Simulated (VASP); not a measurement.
# GaSb (F-43m) in VASP: single point with PBEsol

Aim: the single point of GaSb with PBEsol.

Program: VASP 6.6.1. These are calculated values, not measurements. Logs are shortened: lines on timing, memory, paths and dates and some standing lists are left out, and cuts for length are marked.

### Step 1. The cell of the first run

Symmetry: F-43m, No. 216, cubic system. Conventional cell: a = 6.112 Å, b = 6.112 Å, c = 6.112 Å, α = 90.00°, β = 90.00°, γ = 90.00°. Ga (site symmetry -43m) has 4 Sb at 2.65 Å within 3.5 Å. Within 3.5 Å of Sb (site symmetry -43m) lie 4 Ga at 2.65 Å.

### Step 2. Single point, PBEsol

The input, POSCAR:

```
GaSb
1.0
    0.0000000000      3.0558669894      3.0558669894
    3.0558669894      0.0000000000      3.0558669894
    3.0558669894      3.0558669894      0.0000000000
Ga Sb
1 1
Direct
    0.0000000000      0.0000000000      0.0000000000
    0.2500000000      0.2500000000      0.2500000000
```

The input, INCAR.step1:

```
SYSTEM = GaSb
PREC = Accurate
ENCUT = 400
EDIFF = 1E-6
ISMEAR = 0
SIGMA = 0.1
LREAL = .FALSE.
LASPH = .TRUE.
NELM = 120
ALGO = Normal
ISIF = 2
LWAVE = .FALSE.
LCHARG = .TRUE.
GGA = PS
NBANDS = 16
GGA_COMPAT = .FALSE.
NEDOS = 2001
LORBIT = 11
```

The input, KPOINTS.step1:

```
regular mesh
0
G
  12 12 12
  0 0 0
```

The input, INCAR.step2:

```
SYSTEM = GaSb
PREC = Accurate
ENCUT = 400
EDIFF = 1E-6
ISMEAR = -5
SIGMA = 0.1
LREAL = .FALSE.
LASPH = .TRUE.
NELM = 120
ALGO = Normal
ISIF = 2
LWAVE = .FALSE.
LCHARG = .FALSE.
GGA = PS
LORBIT = 10
NBANDS = 16
NEDOS = 2001
ICHARG = 11
GGA_COMPAT = .FALSE.
```

The input, KPOINTS.step2:

```
regular mesh
0
G
  18 18 18
  0 0 0
```

Potentials or basis: VASP PAW PBE potentials, release 64 (Ga_d, Sb).

Run with:

```console
$ cat potpaw_PBE.64/Ga_d/POTCAR potpaw_PBE.64/Sb/POTCAR > POTCAR
$ cp INCAR.step1 INCAR
$ cp KPOINTS.step1 KPOINTS
$ mpirun -np 1 vasp_std > vasp.out
$ cp INCAR.step2 INCAR
$ cp KPOINTS.step2 KPOINTS
$ mpirun -np 1 vasp_std > vasp.out
```

OUTCAR:

```text
SYSTEM = GaSb
   PREC = Accurate
   ENCUT = 400
   EDIFF = 1E-6
   ISMEAR = -5
   LREAL = .FALSE.
   LASPH = .TRUE.
   NELM = 120
   ISIF = 2
   GGA = PS
   LORBIT = 10
   ICHARG = 11

 ion  position               nearest neighbor table
   1  0.000  0.000  0.000-   2 2.65   2 2.65   2 2.65   2 2.65
   2  0.250  0.250  0.250-   1 2.65   1 2.65   1 2.65   1 2.65

  LATTYP: Found a face centered cubic cell.
 ALAT       =     6.1117339788

  Lattice vectors:

 A1 = (   0.0000000000,   3.0558669894,   3.0558669894)
 A2 = (   3.0558669894,   0.0000000000,   3.0558669894)
 A3 = (   3.0558669894,   3.0558669894,   0.0000000000)

Analysis of symmetry for initial positions (statically):
=====================================================================
 Subroutine PRICEL returns:
 Original cell was already a primitive cell.

 Routine SETGRP: Setting up the symmetry group for a
 face centered cubic supercell.

 Subroutine GETGRP returns: Found 24 space group operations
 (whereof 24 operations were pure point group operations)
 out of a pool of 48 trial point group operations.

The static configuration has the point symmetry T_d .

Analysis of symmetry for dynamics (positions and initial velocities):
=====================================================================
 Subroutine PRICEL returns:
 Original cell was already a primitive cell.

 Routine SETGRP: Setting up the symmetry group for a
 face centered cubic supercell.

 Subroutine GETGRP returns: Found 24 space group operations
 (whereof 24 operations were pure point group operations)
 out of a pool of 48 trial point group operations.

The dynamic configuration has the point symmetry T_d .

 Subroutine INISYM returns: Found 24 space group operations
 (whereof 24 operations are pure point group operations),
 and found     1 'primitive' translations

----------------------------------------------------------------------------------------

                                     Primitive cell

  volume of cell :      57.0733

  direct lattice vectors                    reciprocal lattice vectors
     0.000000000  3.055866989  3.055866989    -0.163619687  0.163619687  0.163619687
     3.055866989  0.000000000  3.055866989     0.163619687 -0.163619687  0.163619687
     3.055866989  3.055866989  0.000000000     0.163619687  0.163619687 -0.163619687

  length of vectors
     4.321648541  4.321648541  4.321648541     0.283397611  0.283397611  0.283397611

  position of ions in fractional coordinates (direct lattice)
     0.000000000  0.000000000  0.000000000
     0.250000000  0.250000000  0.250000000

  ion indices of the primitive-cell ions
   primitive index   ion index
                 1           1
                 2           2

----------------------------------------------------------------------------------------

 KPOINTS: regular mesh

Automatic generation of k-mesh.
 Grid dimensions read from file:
 generate k-points for:   18   18   18

 Generating k-lattice:

  Cartesian coordinates                     Fractional coordinates (reciprocal lattice)
    -0.009089983  0.009089983  0.009089983     0.055555556  0.000000000  0.000000000
     0.009089983 -0.009089983  0.009089983     0.000000000  0.055555556  0.000000000
     0.009089983  0.009089983 -0.009089983     0.000000000  0.000000000  0.055555556

  Length of vectors
     0.015744312  0.015744312  0.015744312

  Shift w.r.t. Gamma in fractional coordinates (k-lattice)
     0.000000000  0.000000000  0.000000000

 TETIRR: Found    806 inequivalent tetrahedra from    34992

 Subroutine IBZKPT returns following result:
 ===========================================

 Found    195 irreducible k-points:

 Following reciprocal coordinates:
            Coordinates               Weight
  0.000000  0.000000  0.000000      1.000000
  0.055556  0.000000  0.000000      8.000000
  0.111111  0.000000  0.000000      8.000000
  0.166667  0.000000  0.000000      8.000000
  0.222222  0.000000  0.000000      8.000000
  0.277778  0.000000  0.000000      8.000000
[... 16 lines left out ...]
 -0.277778  0.055556  0.000000     24.000000
 -0.222222  0.055556  0.000000     24.000000
 [... further k-points ...]
   k-points           NKPTS =    195   k-points in BZ     NKDIM =    195   number of bands    NBANDS=     16
   number of dos      NEDOS =   2001   number of ions     NIONS =      2
   total plane-waves  NPLWV =  21952
   dimension x,y,z NGX =    28 NGY =   28 NGZ =   28
   dimension x,y,z NGXF=    56 NGYF=   56 NGZF=   56
   ions per type =               1   1
   NGX,Y,Z   is equivalent  to a cutoff of  10.77, 10.77, 10.77 a.u.
   NGXF,Y,Z  is equivalent  to a cutoff of  21.54, 21.54, 21.54 a.u.
 SYSTEM =  GaSb
   PREC   = accura    normal or accurate (medium, high low for compatibility)
   ISTART =      0    job   : 0-new  1-cont  2-samecut
   ICHARG =     11    charge: 1-file 2-atom 10-const
   ISPIN  =      1    spin polarized calculation?
   LNONCOLLINEAR =      F non collinear calculations
   LSORBIT =      F    spin-orbit coupling
   LASPH  =      T    aspherical Exc in radial PAW
   ENCUT  =  400.0 eV  29.40 Ry    5.42 a.u.   7.05  7.05  7.05*2*pi/ulx,y,z
   NELM   =    120;   NELMIN=  2; NELMDL=  0     # of ELM steps
   EDIFF  = 0.1E-05   stopping-criterion for ELM
   LREAL  =      F    real-space projection
   EDIFFG = 0.1E-04   stopping-criterion for IOM
   NSW    =      0    number of steps for IOM
   IBRION =     -1    ionic relax: 0-MD 1-quasi-New 2-CG
   NFREE  =      0    steps in history (QN), initial steepest desc. (CG)
   ISIF   =      2    stress and relaxation
   ISYM   =      2    0-nonsym 1-usesym 2-fastsym
   POTIM  = 0.5000    time-step for ionic-motion
   TEBEG  =    0.0;   TEEND  =   0.0 temperature during run
   PSTRESS=    0.0 pullay stress
   NELECT =      18.0000    total number of electrons
   NUPDOWN=      -1.0000    fix difference up-down
   EMIN   =  10.00;   EMAX   =-10.00  energy-range for DOS
   EFERMI =   0.00;   METHOD = LEGACY
   ISMEAR =    -5;   SIGMA  =   0.10  broadening in eV -4-tet -1-fermi 0-gaus
   EFERMI_NEDOS =   21; number of points for ismear=-14 and -15
   IALGO  =     38    algorithm
   IMIX   =      4    mixing-type and parameters
     AMIX     =   0.40;   BMIX     =  1.00
     AMIX_MAG =   1.60;   BMIX_MAG =  1.00
  volume/ion in A,a.u.               =      28.54       192.57
  Fermi-wavevector in a.u.,A,eV,Ry     =   1.114349  2.105814 16.895356  1.241774
  Thomas-Fermi vector in A             =   2.250943
   LORBIT       =     10    0 simple, 1 ext, 2 COOP (PROOUT), +10 PAW based schemes
   GGA     = PS    functional components
   LHFCALC =     F    Hartree Fock is set to
   AEXX    =    0.0000 exact exchange contribution
   IVDW    =     0    specifies the selected vdW correction
   LEPSILON=     F    determine dielectric tensor
   LRPA    =     F    only Hartree local field effects (RPA)
 non-spin polarized calculation
 Fermi weights with tetrahedron method with Bloechl corrections
  energy-cutoff  :      400.00
  volume of cell :       57.07
 maximum number of plane-waves:      1056

 number of electron      18.0000012 magnetization

 Free energy of the ion-electron system (eV)
  ---------------------------------------------------
  ext. energy  EPLUGINS =         0.00000000
  ---------------------------------------------------
  free energy    TOTEN  =        -8.15530270 eV

  energy without entropy =       -8.15530270  energy(sigma->0) =       -8.15530270

 E-fermi :   4.7629     XC(G=0):  -9.2804

 val. band max:        4.7601886685   @ k =   0.0000   0.0000   0.0000
 cond. band min:       4.7728855284   @ k =   0.0000   0.0000   0.0000
 fundamental gap:      0.0126968599
 Fermi energy:         4.7628639423

 k-point     1 :       0.0000    0.0000    0.0000
  band No.  band energies     occupation
      1     -10.2395      2.00000
      2     -10.2395      2.00000
      3     -10.2395      2.00000
      4     -10.1876      2.00000
      5     -10.1876      2.00000
      6      -6.7644      2.00000
[... 8 lines left out ...]
     15      13.3680      0.00000
     16      13.3680      0.00000

 k-point     2 :       0.0556    0.0000    0.0000
  band No.  band energies     occupation
      1     -10.2403      2.00000
      2     -10.2390      2.00000
      3     -10.2390      2.00000
      4     -10.1876      2.00000
      5     -10.1876      2.00000
      6      -6.7323      2.00000
[... 8 lines left out ...]
     15      13.0412      0.00000
     16      13.0412      0.00000

 k-point     3 :       0.1111    0.0000    0.0000
  band No.  band energies     occupation
      1     -10.2428      2.00000
      2     -10.2379      2.00000
      3     -10.2379      2.00000
      4     -10.1877      2.00000
      5     -10.1877      2.00000
      6      -6.6369      2.00000
[... 8 lines left out ...]
     15      12.6156      0.00000
     16      12.6156      0.00000

 k-point     4 :       0.1667    0.0000    0.0000
  band No.  band energies     occupation
      1     -10.2468      2.00000
      2     -10.2362      2.00000
      3     -10.2362      2.00000
      4     -10.1879      2.00000
      5     -10.1879      2.00000
      6      -6.4806      2.00000
[... 8 lines left out ...]
     15      12.3309      0.00000
     16      12.3309      0.00000

 k-point     5 :       0.2222    0.0000    0.0000
  band No.  band energies     occupation
      1     -10.2516      2.00000
      2     -10.2344      2.00000
      3     -10.2344      2.00000
      4     -10.1881      2.00000
      5     -10.1881      2.00000
      6      -6.2688      2.00000
[... 8 lines left out ...]
     15      12.2550      0.00000
     16      12.2550      0.00000

 k-point     6 :       0.2778    0.0000    0.0000
  band No.  band energies     occupation
      1     -10.2567      2.00000
      2     -10.2324      2.00000
      3     -10.2324      2.00000
      4     -10.1881      2.00000
      5     -10.1881      2.00000
      6      -6.0106      2.00000
[... 8 lines left out ...]
     15      12.4264      0.00000
     16      12.4264      0.00000
[... 267 lines left out ...]
 k-point    21 :      -0.3889    0.0556    0.0000
  band No.  band energies     occupation
      1     -10.2664      2.00000
      2     -10.2290      2.00000
      3     -10.2286      2.00000
      4     -10.1882      2.00000
      5     -10.1876      2.00000
      6      -5.3286      2.00000
[... 8 lines left out ...]
     15      13.2312      0.00000
     16      14.3993      0.00000

 k-point    22 :      -0.3333    0.0556    0.0000
  band No.  band energies     occupation
      1     -10.2631      2.00000
      2     -10.2302      2.00000
      3     -10.2296      2.00000
      4     -10.1885      2.00000
      5     -10.1876      2.00000
      6      -5.6001      2.00000
[... 8 lines left out ...]
     15      12.5875      0.00000
     16      13.7381      0.00000

 k-point    23 :      -0.2778    0.0556    0.0000
  band No.  band energies     occupation
      1     -10.2589      2.00000
      2     -10.2319      2.00000
      3     -10.2310      2.00000
      4     -10.1888      2.00000
      5     -10.1877      2.00000
      6      -5.8903      2.00000
[... 8 lines left out ...]
     15      12.1258      0.00000
     16      13.1893      0.00000

 k-point    24 :      -0.2222    0.0556    0.0000
  band No.  band energies     occupation
      1     -10.2541      2.00000
      2     -10.2339      2.00000
      3     -10.2327      2.00000
      4     -10.1888      2.00000
      5     -10.1876      2.00000
      6      -6.1600      2.00000
[... 8 lines left out ...]
     15      11.9373      0.00000
     16      12.8365      0.00000

 [... further k-points ...]
[... 5 lines left out ...]
  --------------------------------------------------------------------------------------
  -------------------------------------------------------------------------------------
  Total       -0.0420557     -0.0420557     -0.0420557      0.0000000      0.0000000     -0.0000000
  in kB       -1.1805970     -1.1805970     -1.1805970      0.0000000      0.0000000     -0.0000000
  external PRESSURE =      -1.1805970 kB  Pullay stress =       0.0000000 kB

 VOLUME and BASIS-vectors are now :
 -----------------------------------------------------------------------------
  energy-cutoff  :      400.00
  volume of cell :       57.07
      direct lattice vectors                 reciprocal lattice vectors
     0.000000000  3.055866989  3.055866989    -0.163619687  0.163619687  0.163619687
     3.055866989  0.000000000  3.055866989     0.163619687 -0.163619687  0.163619687
     3.055866989  3.055866989  0.000000000     0.163619687  0.163619687 -0.163619687

 POSITION                                       TOTAL-FORCE (eV/Angst)
 -----------------------------------------------------------------------------------
      0.00000      0.00000      0.00000         0.000000      0.000000      0.000000
      1.52793      1.52793      1.52793        -0.000000     -0.000000     -0.000000
 -----------------------------------------------------------------------------------
    total drift:                                0.000002      0.000002      0.000001

  FREE ENERGIE OF THE ION-ELECTRON SYSTEM (eV)
  ---------------------------------------------------
  free  energy   TOTEN  =        -8.1553027040 eV

  energy  without entropy=       -8.1553027040  energy(sigma->0) =       -8.15530270

 total charge

# of ion       s       p       d       tot
------------------------------------------
    1        0.911   0.768   9.963  11.642
    2        1.132   1.336   0.028   2.496
--------------------------------------------------
tot          2.043   2.104   9.991  14.137
```

Wall time 90 s (1 thread of Intel Xeon 8481C, shared host); peak memory 0.25 GiB.

What came out:

| Quantity | Value |
| --- | --- |
| Valence electrons inside the program's atomic spheres | Ga 11.64; Sb 2.50 |

Levels at points of the mesh, in eV from the valence-band top:
| k point | band 7 | band 8 | band 9 | band 10 | band 11 | band 12 |
| --- | --- | --- | --- | --- | --- | --- |
| (0.00, 0.00, 0.00) | 0.00 | 0.00 | 0.00 | 0.01 | 2.76 | 2.76 |
| (0.50, 0.00, 0.00) | -6.41 | -1.16 | -1.16 | 0.35 | 3.72 | 3.72 |
| (0.50, 0.50, 0.00) | -6.85 | -2.60 | -2.60 | 0.84 | 1.16 | 8.69 |

Caveat: the PAW data sets were made with another functional, which shifts forces and pressure a little; spin-orbit coupling is left out, which moves the levels of the heavy elements.
